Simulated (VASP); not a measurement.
# InSe (C2/m) in VASP: further runs

Runs on InSe. Level: PBE+D3(BJ). Tasks: single point.

All numbers are computed with VASP 6.6.1; they aren't measurements. Logs are shortened: lines on timing, memory, paths and dates and some standing lists are left out, and cuts for length are marked.

**1. The cell of the first run**

Symmetry: C2/m, No. 12, monoclinic system. Conventional cell: a = 11.893 Å, b = 4.139 Å, c = 4.497 Å, α = 90.00°, β = 110.79°, γ = 90.00°. In (site symmetry m) has 5 Se at 2.69 to 3.49 Å and 1 In at 2.81 Å within 3.5 Å. Within 3.7 Å of Se (site symmetry m) lie 5 In at 2.69 to 3.49 Å and 3 Se at 3.40 to 3.61 Å.

**2. Single point, PBE+D3(BJ)**

Contents of INCAR:

```
SYSTEM = InSe
  ALGO = Normal
  EDIFF = 1E-6
  ENCUT = 520
  GGA = PE
  ISIF = 2
  ISMEAR = 0
  IVDW = 12
  LASPH = .TRUE.
  LCHARG = .FALSE.
  LREAL = .FALSE.
  LWAVE = .FALSE.
  NBANDS = 27
  NELM = 80
  PREC = Accurate
  SIGMA = 0.02
```

Contents of KPOINTS:

```
k-points
0
G
  10 10 8
  0 0 0
```

Contents of POSCAR:

```
InSe
1.0
    5.9466145802     -2.0692638755      0.0175619335
    5.9466145802      2.0692638755      0.0175619335
   -1.6081145280      0.0000000000      4.1991660302
In Se
2 2
Direct
    0.8848553007      0.8848553007      0.0193392541
    0.1151446993      0.1151446993      0.9806607459
    0.6529406057      0.6529406057      0.6335435974
    0.3470593943      0.3470593943      0.3664564026
```

Potentials or basis: VASP PAW PBE potentials, release 64 (In_d, Se).

On the command line:

```
$ cat potpaw_PBE.64/In_d/POTCAR potpaw_PBE.64/Se/POTCAR > POTCAR
$ mpirun -np 1 vasp_std > vasp.out
```

OUTCAR:

```text
SYSTEM = InSe
   EDIFF = 1E-6
   ENCUT = 520
   GGA = PE
   ISIF = 2
   ISMEAR = 0
   IVDW = 12
   LASPH = .TRUE.
   LREAL = .FALSE.
   NELM = 80
   PREC = Accurate
 IVDW          = 12

 ion  position               nearest neighbor table
   1  0.885  0.885  0.019-   3 2.69   4 2.72   4 2.72   2 2.81   2 3.77   2 3.77
   2  0.115  0.115  0.981-   4 2.69   3 2.72   3 2.72   1 2.81   1 3.77   1 3.77
   3  0.653  0.653  0.634-   1 2.69   2 2.72   2 2.72
   4  0.347  0.347  0.366-   2 2.69   1 2.72   1 2.72

  LATTYP: Found a base centered monoclinic cell.
 ALAT       =    11.8932810253
 B/A-ratio  =     0.3479719131
 C/A-ratio  =     0.3780754281
 COS(beta)  =    -0.3548728959

  Lattice vectors:

 A1 = (   5.9466145802,  -2.0692638755,   0.0175619335)
 A2 = (   5.9466145802,   2.0692638755,   0.0175619335)
 A3 = (  -1.6081145280,   0.0000000000,   4.1991660302)

Analysis of symmetry for initial positions (statically):
=====================================================================
 Subroutine PRICEL returns:
 Original cell was already a primitive cell.

 Routine SETGRP: Setting up the symmetry group for a
 base centered monoclinic supercell.

 Subroutine GETGRP returns: Found  4 space group operations
 (whereof  4 operations were pure point group operations)
 out of a pool of  4 trial point group operations.

The static configuration has the point symmetry C_2h.

Analysis of symmetry for dynamics (positions and initial velocities):
=====================================================================
 Subroutine PRICEL returns:
 Original cell was already a primitive cell.

 Routine SETGRP: Setting up the symmetry group for a
 base centered monoclinic supercell.

 Subroutine GETGRP returns: Found  4 space group operations
 (whereof  4 operations were pure point group operations)
 out of a pool of  4 trial point group operations.

The dynamic configuration has the point symmetry C_2h.

 Subroutine INISYM returns: Found  4 space group operations
 (whereof  4 operations are pure point group operations),
 and found     1 'primitive' translations

----------------------------------------------------------------------------------------

                                     Primitive cell

  volume of cell :     103.4593

  direct lattice vectors                    reciprocal lattice vectors
     5.946614580 -2.069263875  0.017561934     0.083986467 -0.241631822  0.032163495
     5.946614580  2.069263875  0.017561934     0.083986467  0.241631822  0.032163495
    -1.608114528  0.000000000  4.199166030    -0.000702504  0.000000000  0.237873494

  length of vectors
     6.296378830  6.296378830  4.496557315     0.257825822  0.257825822  0.237874531

  position of ions in fractional coordinates (direct lattice)
     0.884855301  0.884855301  0.019339254
     0.115144699  0.115144699  0.980660746
     0.652940606  0.652940606  0.633543597
     0.347059394  0.347059394  0.366456403

  ion indices of the primitive-cell ions
   primitive index   ion index
                 1           1
                 2           2
                 3           3
                 4           4

----------------------------------------------------------------------------------------

 KPOINTS: k-points

Automatic generation of k-mesh.
 Grid dimensions read from file:
 generate k-points for:   10   10    8

 Generating k-lattice:

  Cartesian coordinates                     Fractional coordinates (reciprocal lattice)
     0.008398647 -0.024163182  0.003216350     0.100000000 -0.000000000  0.000000000
     0.008398647  0.024163182  0.003216350    -0.000000000  0.100000000  0.000000000
    -0.000087813  0.000000000  0.029734187     0.000000000  0.000000000  0.125000000

  Length of vectors
     0.025782582  0.025782582  0.029734316

  Shift w.r.t. Gamma in fractional coordinates (k-lattice)
     0.000000000  0.000000000  0.000000000

 Subroutine IBZKPT returns following result:
 ===========================================

 Found    227 irreducible k-points:

 Following reciprocal coordinates:
            Coordinates               Weight
  0.000000  0.000000  0.000000      1.000000
  0.100000 -0.000000  0.000000      4.000000
  0.200000 -0.000000  0.000000      4.000000
  0.300000 -0.000000  0.000000      4.000000
  0.400000  0.000000  0.000000      4.000000
  0.500000 -0.000000  0.000000      2.000000
[... 16 lines left out ...]
  0.300000  0.300000  0.000000      2.000000
  0.400000  0.300000  0.000000      4.000000
 [... further k-points ...]
   k-points           NKPTS =    227   k-points in BZ     NKDIM =    227   number of bands    NBANDS=     27
   number of dos      NEDOS =    301   number of ions     NIONS =      4
   total plane-waves  NPLWV =  82944
   dimension x,y,z NGX =    48 NGY =   48 NGZ =   36
   dimension x,y,z NGXF=    96 NGYF=   96 NGZF=   72
   ions per type =               2   2
   NGX,Y,Z   is equivalent  to a cutoff of  12.67, 12.67, 13.31 a.u.
   NGXF,Y,Z  is equivalent  to a cutoff of  25.35, 25.35, 26.62 a.u.
 SYSTEM =  InSe
   PREC   = accura    normal or accurate (medium, high low for compatibility)
   ISTART =      0    job   : 0-new  1-cont  2-samecut
   ICHARG =      2    charge: 1-file 2-atom 10-const
   ISPIN  =      1    spin polarized calculation?
   LNONCOLLINEAR =      F non collinear calculations
   LSORBIT =      F    spin-orbit coupling
   LASPH  =      T    aspherical Exc in radial PAW
   ENCUT  =  520.0 eV  38.22 Ry    6.18 a.u.  11.71 11.71  8.36*2*pi/ulx,y,z
   NELM   =     80;   NELMIN=  2; NELMDL= -5     # of ELM steps
   EDIFF  = 0.1E-05   stopping-criterion for ELM
   LREAL  =      F    real-space projection
   EDIFFG = 0.1E-04   stopping-criterion for IOM
   NSW    =      0    number of steps for IOM
   IBRION =     -1    ionic relax: 0-MD 1-quasi-New 2-CG
   NFREE  =      0    steps in history (QN), initial steepest desc. (CG)
   ISIF   =      2    stress and relaxation
   ISYM   =      2    0-nonsym 1-usesym 2-fastsym
   POTIM  = 0.5000    time-step for ionic-motion
   TEBEG  =    0.0;   TEEND  =   0.0 temperature during run
   PSTRESS=    0.0 pullay stress
   NELECT =      38.0000    total number of electrons
   NUPDOWN=      -1.0000    fix difference up-down
   EMIN   =  10.00;   EMAX   =-10.00  energy-range for DOS
   EFERMI =   0.00;   METHOD = LEGACY
   ISMEAR =     0;   SIGMA  =   0.02  broadening in eV -4-tet -1-fermi 0-gaus
   EFERMI_NEDOS =   21; number of points for ismear=-14 and -15
   IALGO  =     38    algorithm
   IMIX   =      4    mixing-type and parameters
     AMIX     =   0.40;   BMIX     =  1.00
     AMIX_MAG =   1.60;   BMIX_MAG =  1.00
  volume/ion in A,a.u.               =      25.86       174.54
  Fermi-wavevector in a.u.,A,eV,Ry     =   1.172410  2.215534 18.701821  1.374545
  Thomas-Fermi vector in A             =   2.308839
   LORBIT       =      0    0 simple, 1 ext, 2 COOP (PROOUT), +10 PAW based schemes
   GGA     = PE    functional components
   LHFCALC =     F    Hartree Fock is set to
   AEXX    =    0.0000 exact exchange contribution
   IVDW    =    12    specifies the selected vdW correction
   LEPSILON=     F    determine dielectric tensor
   LRPA    =     F    only Hartree local field effects (RPA)
 non-spin polarized calculation
 Gauss-broadening in eV      SIGMA  =   0.02
  energy-cutoff  :      520.00
  volume of cell :      103.46
 maximum number of plane-waves:      2814
   NGX = 23   NGY = 23   NGZ = 17

 number of electron      37.9999994 magnetization

 Free energy of the ion-electron system (eV)
  ---------------------------------------------------
  ext. energy  EPLUGINS =         0.00000000
  ---------------------------------------------------
  free energy    TOTEN  =       -13.98519979 eV

  energy without entropy =      -13.98519979  energy(sigma->0) =      -13.98519979

 E-fermi :   5.1818     XC(G=0):  -9.6377

 val. band max:        5.0793634084   @ k =  -0.2000  -0.2000   0.3750
 cond. band min:       5.6381505759   @ k =   0.4000   0.4000   0.0000
 fundamental gap:      0.5587871675
 Fermi energy:         5.1817699496

 k-point     1 :       0.0000    0.0000    0.0000
  band No.  band energies     occupation
      1      -9.6074      2.00000
      2      -9.5313      2.00000
      3      -9.3078      2.00000
      4      -9.3018      2.00000
      5      -9.2695      2.00000
      6      -9.2661      2.00000
[... 19 lines left out ...]
     26      12.1052      0.00000
     27      13.8739      0.00000

 k-point     2 :       0.1000   -0.0000    0.0000
  band No.  band energies     occupation
      1      -9.6050      2.00000
      2      -9.5274      2.00000
      3      -9.3381      2.00000
      4      -9.2944      2.00000
      5      -9.2791      2.00000
      6      -9.2575      2.00000
[... 19 lines left out ...]
     26      12.1402      0.00000
     27      13.7514      0.00000

 k-point     3 :       0.2000   -0.0000    0.0000
  band No.  band energies     occupation
      1      -9.5988      2.00000
      2      -9.5205      2.00000
      3      -9.3886      2.00000
      4      -9.2983      2.00000
      5      -9.2823      2.00000
      6      -9.2493      2.00000
[... 19 lines left out ...]
     26      11.9244      0.00000
     27      13.1068      0.00000

 k-point     4 :       0.3000   -0.0000    0.0000
  band No.  band energies     occupation
      1      -9.5902      2.00000
      2      -9.5260      2.00000
      3      -9.4173      2.00000
      4      -9.3214      2.00000
      5      -9.2704      2.00000
      6      -9.2615      2.00000
[... 19 lines left out ...]
     26      12.4136      0.00000
     27      12.9375      0.00000
[... 516 lines left out ...]
      4      -9.3154      2.00000
      5      -9.2741      2.00000
      6      -9.2573      2.00000
[... 19 lines left out ...]
     26      12.9301      0.00000
     27      12.9999      0.00000

 k-point    23 :       0.3000    0.3000    0.0000
  band No.  band energies     occupation
      1      -9.6380      2.00000
      2      -9.4506      2.00000
      3      -9.3561      2.00000
      4      -9.3069      2.00000
      5      -9.2773      2.00000
      6      -9.2654      2.00000
[... 19 lines left out ...]
     26      12.0205      0.00000
     27      12.9773      0.00000

 k-point    24 :       0.4000    0.3000    0.0000
  band No.  band energies     occupation
      1      -9.6402      2.00000
      2      -9.4315      2.00000
      3      -9.3640      2.00000
      4      -9.3148      2.00000
      5      -9.2941      2.00000
      6      -9.2554      2.00000
[... 19 lines left out ...]
     26      11.6648      0.00000
     27      12.4027      0.00000

 [... further k-points ...]

------------------------ aborting loop because EDIFF is reached ----------------------------------------

 Edisp (eV)   -1.37605

 E8    (eV) :    -0.6333

  FORCE on cell =-STRESS in cart. coord.  units (eV):
  Direction    XX          YY          ZZ          XY          YZ          ZX
  --------------------------------------------------------------------------------------
  -------------------------------------------------------------------------------------
  Total       0.02493     0.04757     0.04216     0.00000     0.00000    -0.00127
  in kB       0.38611     0.73670     0.65296     0.00000     0.00000    -0.01974
  external pressure =        0.59 kB  Pullay stress =        0.00 kB

 VOLUME and BASIS-vectors are now :
 -----------------------------------------------------------------------------
  energy-cutoff  :      520.00
  volume of cell :      103.46
      direct lattice vectors                 reciprocal lattice vectors
     5.946614580 -2.069263875  0.017561934     0.083986467 -0.241631822  0.032163495
     5.946614580  2.069263875  0.017561934     0.083986467  0.241631822  0.032163495
    -1.608114528  0.000000000  4.199166030    -0.000702504  0.000000000  0.237873494

 POSITION                                       TOTAL-FORCE (eV/Angst)
 -----------------------------------------------------------------------------------
     10.49269      0.00000      0.11229         0.012508      0.000000     -0.000193
     -0.20757      0.00000      4.12200        -0.012508      0.000000      0.000193
      6.74676      0.00000      2.68329         0.000289      0.000000     -0.008670
      3.53835      0.00000      1.55100        -0.000289      0.000000      0.008670
 -----------------------------------------------------------------------------------
    total drift:                                0.000000      0.000000     -0.000000

  FREE ENERGIE OF THE ION-ELECTRON SYSTEM (eV)
  ---------------------------------------------------
  free  energy   TOTEN  =       -15.3612488344 eV

  energy  without entropy=      -15.3612488344  energy(sigma->0) =      -15.36124883
```

Run time: 5.9 min. Hardware: 1 thread of Intel Xeon 6975P-C (Granite Rapids), shared host; peak memory 0.68 GiB.

What came out:

* Free energy: -15.3612 eV
* Pressure: 0.1 GPa
* Largest force: 0.013 eV/Å
* Band gap on the k mesh: 0.56 eV (least direct gap 1.00 eV)
* Dispersion energy per atom: -0.344 eV

Forces on the atoms (eV/Å):
```
In   0.013  0.000  0.000
In  -0.013  0.000  0.000
Se   0.000  0.000 -0.009
Se   0.000  0.000  0.009
```

Caveat: spin-orbit coupling is left out, which moves the levels of the heavy elements.

**3. Single point, PBE+D3(BJ)**

Contents of INCAR:

```
PREC = Accurate
ENCUT = 520
EDIFF = 1E-6
ISMEAR = 0
SIGMA = 0.02
LREAL = F
LASPH = T
NELM = 60
ALGO = Normal
ISIF = 2
LWAVE = F
LCHARG = F
GGA = PE
IVDW = 12
NBANDS = 27
```

Contents of KPOINTS:

```
Automatic mesh
0
Gamma
  10 10 8
```

POSCAR is that of step 2.

Potentials or basis: VASP PAW PBE potentials, release 64 (In_d, Se).

On the command line:

```
$ cat potpaw_PBE.64/In_d/POTCAR potpaw_PBE.64/Se/POTCAR > POTCAR
$ mpirun -np 1 vasp_std > vasp.out
```

OUTCAR:

```text
PREC = Accurate
   ENCUT = 520
   EDIFF = 1E-6
   ISMEAR = 0
   LREAL = F
   LASPH = T
   NELM = 60
   ISIF = 2
   GGA = PE
   IVDW = 12
 IVDW          = 12

 ion  position               nearest neighbor table
   1  0.885  0.885  0.019-   3 2.69   4 2.72   4 2.72   2 2.81   2 3.77   2 3.77
   2  0.115  0.115  0.981-   4 2.69   3 2.72   3 2.72   1 2.81   1 3.77   1 3.77
   3  0.653  0.653  0.634-   1 2.69   2 2.72   2 2.72
   4  0.347  0.347  0.366-   2 2.69   1 2.72   1 2.72

  LATTYP: Found a base centered monoclinic cell.
 ALAT       =    11.8932810253
 B/A-ratio  =     0.3479719131
 C/A-ratio  =     0.3780754281
 COS(beta)  =    -0.3548728959

  Lattice vectors:

 A1 = (   5.9466145802,  -2.0692638755,   0.0175619335)
 A2 = (   5.9466145802,   2.0692638755,   0.0175619335)
 A3 = (  -1.6081145280,   0.0000000000,   4.1991660302)

Analysis of symmetry for initial positions (statically):
=====================================================================
 Subroutine PRICEL returns:
 Original cell was already a primitive cell.

 Routine SETGRP: Setting up the symmetry group for a
 base centered monoclinic supercell.

[... 170 lines left out ...]
 E-fermi :   5.1818     XC(G=0):  -9.6377

 val. band max:        5.0793634084   @ k =  -0.2000  -0.2000   0.3750
 cond. band min:       5.6381505759   @ k =   0.4000   0.4000   0.0000
 fundamental gap:      0.5587871675
 Fermi energy:         5.1817699496

 k-point     1 :       0.0000    0.0000    0.0000
  band No.  band energies     occupation
      1      -9.6074      2.00000
      2      -9.5313      2.00000
      3      -9.3078      2.00000
      4      -9.3018      2.00000
      5      -9.2695      2.00000
      6      -9.2661      2.00000
[... 709 lines left out ...]
     26      11.6648      0.00000
     27      12.4027      0.00000

 [... further k-points ...]

------------------------ aborting loop because EDIFF is reached ----------------------------------------

 Edisp (eV)   -1.37605

 E8    (eV) :    -0.6333

  FORCE on cell =-STRESS in cart. coord.  units (eV):
  Direction    XX          YY          ZZ          XY          YZ          ZX
  --------------------------------------------------------------------------------------
  -------------------------------------------------------------------------------------
  Total       0.02493     0.04757     0.04216     0.00000     0.00000    -0.00127
  in kB       0.38611     0.73670     0.65296     0.00000     0.00000    -0.01974
  external pressure =        0.59 kB  Pullay stress =        0.00 kB

 VOLUME and BASIS-vectors are now :
 -----------------------------------------------------------------------------
  energy-cutoff  :      520.00
  volume of cell :      103.46
      direct lattice vectors                 reciprocal lattice vectors
     5.946614580 -2.069263875  0.017561934     0.083986467 -0.241631822  0.032163495
     5.946614580  2.069263875  0.017561934     0.083986467  0.241631822  0.032163495
    -1.608114528  0.000000000  4.199166030    -0.000702504  0.000000000  0.237873494

 POSITION                                       TOTAL-FORCE (eV/Angst)
 -----------------------------------------------------------------------------------
     10.49269      0.00000      0.11229         0.012508      0.000000     -0.000193
     -0.20757      0.00000      4.12200        -0.012508      0.000000      0.000193
      6.74676      0.00000      2.68329         0.000289      0.000000     -0.008670
      3.53835      0.00000      1.55100        -0.000289      0.000000      0.008670
 -----------------------------------------------------------------------------------
    total drift:                                0.000000      0.000000     -0.000000

  FREE ENERGIE OF THE ION-ELECTRON SYSTEM (eV)
  ---------------------------------------------------
  free  energy   TOTEN  =       -15.3612488344 eV

  energy  without entropy=      -15.3612488344  energy(sigma->0) =      -15.36124883
```

OSZICAR:

```text
N       E                     dE             d eps       ncg     rms          rms(c)
DAV:   1     0.334900887183E+03    0.33490E+03   -0.17602E+04 12261   0.162E+03
DAV:   2     0.247195861640E+02   -0.31018E+03   -0.30092E+03 12367   0.395E+02
DAV:   3    -0.127693598422E+02   -0.37489E+02   -0.36786E+02 15467   0.143E+02
DAV:   4    -0.143863350117E+02   -0.16170E+01   -0.16116E+01 14871   0.300E+01
DAV:   5    -0.144367576529E+02   -0.50423E-01   -0.50414E-01 17621   0.544E+00    0.624E+00
DAV:   6    -0.140009023453E+02    0.43586E+00   -0.82411E-01 17494   0.148E+01    0.376E+00
DAV:   7    -0.139856742223E+02    0.15228E-01   -0.34325E-01 18699   0.432E+00    0.119E+00
DAV:   8    -0.139845496772E+02    0.11245E-02   -0.38805E-02 17709   0.216E+00    0.517E-01
DAV:   9    -0.139851605771E+02   -0.61090E-03   -0.52718E-03 17451   0.780E-01    0.182E-01
DAV:  10    -0.139851649633E+02   -0.43861E-05   -0.45540E-04 14597   0.172E-01    0.101E-01
DAV:  11    -0.139852051689E+02   -0.40206E-04   -0.19350E-04 15619   0.146E-01    0.347E-02
DAV:  12    -0.139851994618E+02    0.57071E-05   -0.27958E-05 16162   0.493E-02    0.177E-02
DAV:  13    -0.139851997937E+02   -0.33190E-06   -0.46185E-06 12735   0.133E-02
   1 F= -.15361249E+02 E0= -.15361249E+02  d E =-.116238E-15
```

Wall time 6.1 min (1 thread of Intel Xeon 6975P-C (Granite Rapids), shared host); peak memory 0.68 GiB.

Results:

```yaml
Free_energy: -15.3612 eV
Pressure: 0.1 GPa
Largest_force: 0.013 eV/Å
Band_gap_on_the_k_mesh: 0.56 eV (least direct gap 1.00 eV)
Dispersion_energy_per_atom: -0.344 eV
```

Forces on the atoms (eV/Å):
```
In   0.013  0.000  0.000
In  -0.013  0.000  0.000
Se   0.000  0.000 -0.009
Se   0.000  0.000  0.009
```

Caveat: spin-orbit coupling is left out, which moves the levels of the heavy elements. A k mesh can miss the band edges.
